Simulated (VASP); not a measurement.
# AgI (P6_3mc) in VASP: notebook

Aim: see how the results for AgI move with the level of theory and the settings. Levels: PBE, PBEsol. Tasks: single point.

All numbers are computed with VASP 6.6.1; they aren't measurements. Logs are shortened: lines on timing, memory, paths and dates and some standing lists are left out, and cuts for length are marked.

### Step 1. The cell of the first run

The structure is hexagonal, space group P6_3mc (No. 186). Conventional cell: a = 4.590 Å, b = 4.590 Å, c = 7.520 Å, α = 90.00°, β = 90.00°, γ = 120.00°. Within 3.7 Å of I (site symmetry 3m) lie 4 Ag at 2.78 to 2.82 Å. Ag (site symmetry 3m) has 4 I at 2.78 to 2.82 Å within 3.7 Å.

### Step 2. Single point, PBE

Contents of INCAR:

```
SYSTEM = AgI
PREC     = Accurate       ! precision mode
ENCUT    = 500            ! plane-wave cutoff, eV
EDIFF    = 1E-6           ! SCF threshold, eV
ISMEAR   = -1             ! smearing method
SIGMA    = 0.05           ! smearing width, eV
LREAL    = .FALSE.        ! projectors in reciprocal space
LASPH    = .TRUE.         ! aspherical terms in the spheres
NELM     = 120            ! most SCF steps
ALGO     = Normal         ! electronic algorithm
ISIF     = 2              ! what is computed and relaxed
LWAVE    = .FALSE.        ! write WAVECAR
LCHARG   = .FALSE.        ! write CHGCAR
GGA      = PE             ! functional
NBANDS   = 26             ! bands
GGA_COMPAT= .FALSE.
```

Contents of KPOINTS:

```
Automatic mesh
0
G
  7 7 4
  0 0 0
```

Contents of POSCAR:

```
AgI
1.0
    4.5900000000      0.0000000000      0.0000000000
   -2.2950000000      3.9750566034      0.0000000000
    0.0000000000      0.0000000000      7.5200000000
I Ag
2 2
Direct
    0.3333333333      0.6666666667      0.5000000000
    0.6666666667      0.3333333333      0.0000000000
    0.3333333333      0.6666666667      0.1300000000
    0.6666666667      0.3333333333      0.6300000000
```

Potentials or basis: VASP PAW PBE potentials, release 64 (I, Ag).

On the command line:

```sh
$ cat potpaw_PBE.64/I/POTCAR potpaw_PBE.64/Ag/POTCAR > POTCAR
$ mpirun -np 1 vasp_std > vasp.out
```

OUTCAR:

```text
SYSTEM = AgI
   PREC = Accurate
   ENCUT = 500
   EDIFF = 1E-6
   ISMEAR = -1
   LREAL = .FALSE.
   LASPH = .TRUE.
   NELM = 120
   ISIF = 2
   GGA = PE

 ion  position               nearest neighbor table
   1  0.333  0.667  0.500-   3 2.78   4 2.82   4 2.82   4 2.82
   2  0.667  0.333  0.000-   4 2.78   3 2.82   3 2.82   3 2.82
   3  0.333  0.667  0.130-   1 2.78   2 2.82   2 2.82   2 2.82
   4  0.667  0.333  0.630-   2 2.78   1 2.82   1 2.82   1 2.82

  LATTYP: Found a hexagonal cell.
 ALAT       =     4.5900000000
 C/A-ratio  =     1.6383442266

  Lattice vectors:

 A1 = (   4.5900000000,   0.0000000000,   0.0000000000)
 A2 = (  -2.2950000000,   3.9750566034,   0.0000000000)
 A3 = (   0.0000000000,   0.0000000000,   7.5200000000)

Analysis of symmetry for initial positions (statically):
=====================================================================
 Subroutine PRICEL returns:
 Original cell was already a primitive cell.

 Routine SETGRP: Setting up the symmetry group for a
 hexagonal supercell.

 Subroutine GETGRP returns: Found 12 space group operations
 (whereof  6 operations were pure point group operations)
 out of a pool of 24 trial point group operations.

The static configuration has the point symmetry C_3v.
 The point group associated with its full space group is C_6v.

Analysis of symmetry for dynamics (positions and initial velocities):
=====================================================================
 Subroutine PRICEL returns:
 Original cell was already a primitive cell.

 Routine SETGRP: Setting up the symmetry group for a
 hexagonal supercell.

 Subroutine GETGRP returns: Found 12 space group operations
 (whereof  6 operations were pure point group operations)
 out of a pool of 24 trial point group operations.

The dynamic configuration has the point symmetry C_3v.
 The point group associated with its full space group is C_6v.

 Subroutine INISYM returns: Found 12 space group operations
 (whereof  6 operations are pure point group operations),
 and found     1 'primitive' translations

----------------------------------------------------------------------------------------

                                     Primitive cell

  volume of cell :     137.2062

  direct lattice vectors                    reciprocal lattice vectors
     4.590000000  0.000000000  0.000000000     0.217864924  0.125784372  0.000000000
    -2.295000000  3.975056603  0.000000000     0.000000000  0.251568745  0.000000000
     0.000000000  0.000000000  7.520000000     0.000000000  0.000000000  0.132978723

  length of vectors
     4.590000000  4.590000000  7.520000000     0.251568745  0.251568745  0.132978723

  position of ions in fractional coordinates (direct lattice)
     0.333333333  0.666666667  0.500000000
     0.666666667  0.333333333  0.000000000
     0.333333333  0.666666667  0.130000000
     0.666666667  0.333333333  0.630000000

  ion indices of the primitive-cell ions
   primitive index   ion index
                 1           1
                 2           2
                 3           3
                 4           4

----------------------------------------------------------------------------------------

 KPOINTS: Automatic mesh

Automatic generation of k-mesh.
 Grid dimensions read from file:
 generate k-points for:    7    7    4

 Generating k-lattice:

  Cartesian coordinates                     Fractional coordinates (reciprocal lattice)
     0.031123561  0.017969196  0.000000000     0.142857143  0.000000000  0.000000000
     0.000000000  0.035938392  0.000000000     0.000000000  0.142857143  0.000000000
     0.000000000  0.000000000  0.033244681     0.000000000  0.000000000  0.250000000

  Length of vectors
     0.035938392  0.035938392  0.033244681

  Shift w.r.t. Gamma in fractional coordinates (k-lattice)
     0.000000000  0.000000000  0.000000000

 Subroutine IBZKPT returns following result:
 ===========================================

 Found     24 irreducible k-points:

 Following reciprocal coordinates:
            Coordinates               Weight
  0.000000  0.000000  0.000000      1.000000
  0.142857  0.000000  0.000000      6.000000
  0.285714  0.000000  0.000000      6.000000
  0.428571  0.000000  0.000000      6.000000
  0.142857  0.142857  0.000000      6.000000
  0.285714  0.142857  0.000000     12.000000
[... 16 lines left out ...]
  0.428571  0.142857  0.500000      6.000000
  0.285714  0.285714  0.500000      6.000000
   k-points           NKPTS =     24   k-points in BZ     NKDIM =     24   number of bands    NBANDS=     26
   number of dos      NEDOS =    301   number of ions     NIONS =      4
   total plane-waves  NPLWV =  72576
   dimension x,y,z NGX =    36 NGY =   36 NGZ =   56
   dimension x,y,z NGXF=    72 NGYF=   72 NGZF=  112
   ions per type =               2   2
   NGX,Y,Z   is equivalent  to a cutoff of  13.04, 13.04, 12.38 a.u.
   NGXF,Y,Z  is equivalent  to a cutoff of  26.08, 26.08, 24.76 a.u.
 SYSTEM =  AgI
   PREC   = accura    normal or accurate (medium, high low for compatibility)
   ISTART =      0    job   : 0-new  1-cont  2-samecut
   ICHARG =      2    charge: 1-file 2-atom 10-const
   ISPIN  =      1    spin polarized calculation?
   LNONCOLLINEAR =      F non collinear calculations
   LSORBIT =      F    spin-orbit coupling
   LASPH  =      T    aspherical Exc in radial PAW
   ENCUT  =  500.0 eV  36.75 Ry    6.06 a.u.   8.37  8.37 13.71*2*pi/ulx,y,z
   NELM   =    120;   NELMIN=  2; NELMDL= -5     # of ELM steps
   EDIFF  = 0.1E-05   stopping-criterion for ELM
   LREAL  =      F    real-space projection
   EDIFFG = 0.1E-04   stopping-criterion for IOM
   NSW    =      0    number of steps for IOM
   IBRION =     -1    ionic relax: 0-MD 1-quasi-New 2-CG
   NFREE  =      0    steps in history (QN), initial steepest desc. (CG)
   ISIF   =      2    stress and relaxation
   ISYM   =      2    0-nonsym 1-usesym 2-fastsym
   POTIM  = 0.5000    time-step for ionic-motion
   TEBEG  =    0.0;   TEEND  =   0.0 temperature during run
   PSTRESS=    0.0 pullay stress
   NELECT =      36.0000    total number of electrons
   NUPDOWN=      -1.0000    fix difference up-down
   EMIN   =  10.00;   EMAX   =-10.00  energy-range for DOS
   EFERMI =   0.00;   METHOD = LEGACY
   ISMEAR =    -1;   SIGMA  =   0.05  broadening in eV -4-tet -1-fermi 0-gaus
   EFERMI_NEDOS =   21; number of points for ismear=-14 and -15
   IALGO  =     38    algorithm
   IMIX   =      4    mixing-type and parameters
     AMIX     =   0.40;   BMIX     =  1.00
     AMIX_MAG =   1.60;   BMIX_MAG =  1.00
  volume/ion in A,a.u.               =      34.30       231.48
  Fermi-wavevector in a.u.,A,eV,Ry     =   1.048056  1.980538 14.944923  1.098421
  Thomas-Fermi vector in A             =   2.182962
   LORBIT       =      0    0 simple, 1 ext, 2 COOP (PROOUT), +10 PAW based schemes
   GGA     = PE    functional components
   LHFCALC =     F    Hartree Fock is set to
   AEXX    =    0.0000 exact exchange contribution
   IVDW    =     0    specifies the selected vdW correction
   LEPSILON=     F    determine dielectric tensor
   LRPA    =     F    only Hartree local field effects (RPA)
 non-spin polarized calculation
  energy-cutoff  :      500.00
  volume of cell :      137.21
 maximum number of plane-waves:      3525
 NGX is ok and might be reduce to    36
   NGX = 17   NGY = 17   NGZ = 27

 number of electron      36.0000011 magnetization

 Free energy of the ion-electron system (eV)
  ---------------------------------------------------
  ext. energy  EPLUGINS =         0.00000000
  ---------------------------------------------------
  free energy    TOTEN  =        -9.53558278 eV

  energy without entropy =       -9.53558275  energy(sigma->0) =       -9.53558276

 E-fermi :   3.8265     XC(G=0):  -8.4194

 val. band max:        3.1041323305   @ k =   0.0000   0.0000   0.0000
 cond. band min:       4.4827551007   @ k =   0.0000   0.0000   0.0000
 fundamental gap:      1.3786227702
 Fermi energy:         3.8264948412

 k-point     1 :       0.0000    0.0000    0.0000
  band No.  band energies     occupation
      1      -9.6839      2.00000
      2      -9.3900      2.00000
      3      -1.1273      2.00000
      4      -1.0563      2.00000
      5      -1.0513      2.00000
      6      -1.0513      2.00000
[... 18 lines left out ...]
     25       9.7906      0.00000
     26      10.4798      0.00000

 k-point     2 :       0.1429    0.0000    0.0000
  band No.  band energies     occupation
      1      -9.6374      2.00000
      2      -9.3673      2.00000
      3      -1.1003      2.00000
      4      -1.0906      2.00000
      5      -1.0226      2.00000
      6      -0.9755      2.00000
[... 18 lines left out ...]
     25      10.1638      0.00000
     26      10.1841      0.00000

 k-point     3 :       0.2857    0.0000    0.0000
  band No.  band energies     occupation
      1      -9.5239      2.00000
      2      -9.3213      2.00000
      3      -1.1740      2.00000
      4      -1.0458      2.00000
      5      -0.9635      2.00000
      6      -0.8753      2.00000
[... 18 lines left out ...]
     25      10.4831      0.00000
     26      10.5596      0.00000

 k-point     4 :       0.4286    0.0000    0.0000
  band No.  band energies     occupation
      1      -9.4151      2.00000
      2      -9.2981      2.00000
      3      -1.1852      2.00000
      4      -1.0591      2.00000
      5      -0.9236      2.00000
      6      -0.7998      2.00000
[... 18 lines left out ...]
     25      10.6778      0.00000
     26      11.9679      0.00000

 k-point     5 :       0.1429    0.1429    0.0000
  band No.  band energies     occupation
      1      -9.5571      2.00000
      2      -9.3331      2.00000
      3      -1.1165      2.00000
      4      -1.0395      2.00000
      5      -1.0382      2.00000
      6      -0.8829      2.00000
[... 18 lines left out ...]
     25      10.4886      0.00000
     26      10.5287      0.00000

 k-point     6 :       0.2857    0.1429    0.0000
  band No.  band energies     occupation
      1      -9.4427      2.00000
      2      -9.3007      2.00000
      3      -1.1285      2.00000
      4      -1.0172      2.00000
      5      -0.9664      2.00000
      6      -0.8022      2.00000
[... 427 lines left out ...]
 k-point    21 :       0.1429    0.1429    0.5000
  band No.  band energies     occupation
      1      -9.4462      2.00000
      2      -9.4462      2.00000
      3      -1.2268      2.00000
      4      -1.2268      2.00000
      5      -0.9338      2.00000
      6      -0.9338      2.00000
[... 18 lines left out ...]
     25      10.0758      0.00000
     26      10.0758      0.00000

 k-point    22 :       0.2857    0.1429    0.5000
  band No.  band energies     occupation
      1      -9.3707      2.00000
      2      -9.3707      2.00000
      3      -1.2324      2.00000
      4      -1.2324      2.00000
      5      -0.8713      2.00000
      6      -0.8713      2.00000
[... 18 lines left out ...]
     25      10.3419      0.00000
     26      10.3419      0.00000

 k-point    23 :       0.4286    0.1429    0.5000
  band No.  band energies     occupation
      1      -9.3364      2.00000
      2      -9.3364      2.00000
      3      -1.2295      2.00000
      4      -1.2295      2.00000
      5      -0.8381      2.00000
      6      -0.8381      2.00000
[... 18 lines left out ...]
     25      10.9690      0.00000
     26      10.9690      0.00000

 k-point    24 :       0.2857    0.2857    0.5000
  band No.  band energies     occupation
      1      -9.3282      2.00000
      2      -9.3282      2.00000
      3      -1.1453      2.00000
      4      -1.1453      2.00000
      5      -0.9007      2.00000
      6      -0.9007      2.00000
[... 18 lines left out ...]
     25      10.7230      0.00000
     26      10.7230      0.00000

------------------------ aborting loop because EDIFF is reached ----------------------------------------

  FORCE on cell =-STRESS in cart. coord.  units (eV):
  Direction    XX          YY          ZZ          XY          YZ          ZX
  --------------------------------------------------------------------------------------
  -------------------------------------------------------------------------------------
  Total        1.3350237      1.3350237      1.8611254      0.0000000      0.0000000      0.0000000
  in kB       15.5892674     15.5892674     21.7326343      0.0000000      0.0000000      0.0000000
  external PRESSURE =      17.6370564 kB  Pullay stress =       0.0000000 kB

 VOLUME and BASIS-vectors are now :
 -----------------------------------------------------------------------------
  energy-cutoff  :      500.00
  volume of cell :      137.21
      direct lattice vectors                 reciprocal lattice vectors
     4.590000000  0.000000000  0.000000000     0.217864924  0.125784372  0.000000000
    -2.295000000  3.975056603  0.000000000     0.000000000  0.251568745  0.000000000
     0.000000000  0.000000000  7.520000000     0.000000000  0.000000000  0.132978723

 POSITION                                       TOTAL-FORCE (eV/Angst)
 -----------------------------------------------------------------------------------
     -0.00000      2.65004      3.76000        -0.000000      0.000000      0.081414
      2.29500      1.32502      0.00000         0.000000     -0.000000      0.081414
     -0.00000      2.65004      0.97760         0.000000     -0.000000     -0.081414
      2.29500      1.32502      4.73760        -0.000000     -0.000000     -0.081414
 -----------------------------------------------------------------------------------
    total drift:                                0.000000      0.000000      0.000518

  FREE ENERGIE OF THE ION-ELECTRON SYSTEM (eV)
  ---------------------------------------------------
  free  energy   TOTEN  =        -9.5355827799 eV

  energy  without entropy=       -9.5355827488  energy(sigma->0) =       -9.53558276
```

Run time: 36 s. Hardware: 1 thread of Intel Xeon 6975P-C (Granite Rapids), shared host; peak memory 0.28 GiB.

Results:

```
Free energy            : -9.5356 eV
Pressure               : 1.8 GPa
Largest force          : 0.081 eV/Å
Band gap on the k mesh : 1.38 eV
```

Forces in eV/Å, atoms in the order of the input:
```
I    0.000  0.000  0.081
I    0.000  0.000  0.081
Ag   0.000  0.000 -0.081
Ag   0.000  0.000 -0.081
```

Stress tensor (GPa, compression positive):
```
1.56 0.00 0.00
0.00 1.56 0.00
0.00 0.00 2.17
```

Levels at points of the mesh, in eV from the valence-band top:
```tsv
k point	band 15	band 16	band 17	band 18	band 19	band 20	band 21	band 22
(0.00, 0.00, 0.00)	-0.75	-0.03	0.00	0.00	1.38	2.70	5.77	5.77
(0.00, 0.00, 0.50)	-0.38	-0.38	-0.38	-0.38	2.69	2.69	5.67	5.67
```

Caveat: spin-orbit coupling is left out, which moves the levels of the heavy elements.

[end of part 1 of 2]
